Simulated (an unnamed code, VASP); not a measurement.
# Two plane-wave programs on SnPb2

```
Sn Pb
1.0
     6.60801    0.00000    0.00000
     0.00000    6.60801    0.00000
     0.00000    0.00000    4.25623
Sn Pb
2 4
Cartesian
  0.0000 0.0000 0.0000
  3.3040 3.3040 2.1281
  2.0221 2.0221 0.0000
  1.2820 5.3261 2.1281
  4.5860 4.5860 0.0000
  5.3261 1.2820 2.1281
```

Alike in both runs: task single point; functional PBE; k mesh 4 × 4 × 4; occupations gaussian, width 0.1 eV; no spin polarisation.

|  | VASP | unnamed code |
| --- | --- | --- |
| version | VASP 6.6.1 | unnamed code |
| potentials or method | VASP PAW PBE potentials, release 64 (Sn_d, Pb_d) | scalar-relativistic, plane waves, PAW |
| plane-wave cutoff (eV) | 520 | 420 |
| valence electrons in the cell | 84 | 84 |

The unnamed code gave:

- gap on the k mesh at the Fermi level (eV): none
- pressure (GPa): 13.1
- traceless stress, the component that is largest in VASP (GPa): 3.42
- rms of the force components (eV/Å): 0.363

What did VASP give for the same quantities?

gap on the k mesh at the Fermi level (eV): none; pressure (GPa): 13.0; traceless stress, the component that is largest in VASP (GPa): 3.43; rms of the force components (eV/Å): 0.363.

Atom by atom the forces differ by 0.001 eV/Å (rms over components). A gap of «none» marks a metal or a gap that the smearing closes.

The k mesh is coarse, so the values compare programs but aren't converged. Spin-orbit coupling is off throughout.

Run times:

|  | VASP | unnamed code |
| --- | --- | --- |
| wall time | not given | 13 s |
| run on | 1 core | 1 thread |
| processor | AMD EPYC 9R45 (Zen 5) | Arm Neoverse V1 |
| launch command | `mpirun -np 1 vasp_std > vasp.out` | `dft run input.yaml --threads 1 --pin off --max-ram 2560MiB --backend cpu --events-out ev --progress --plain --runs-dir out` |

Each time is that of a single run on a shared host, so it is rough. A run may also have computed things that aren't shown. The unnamed code was a development build.
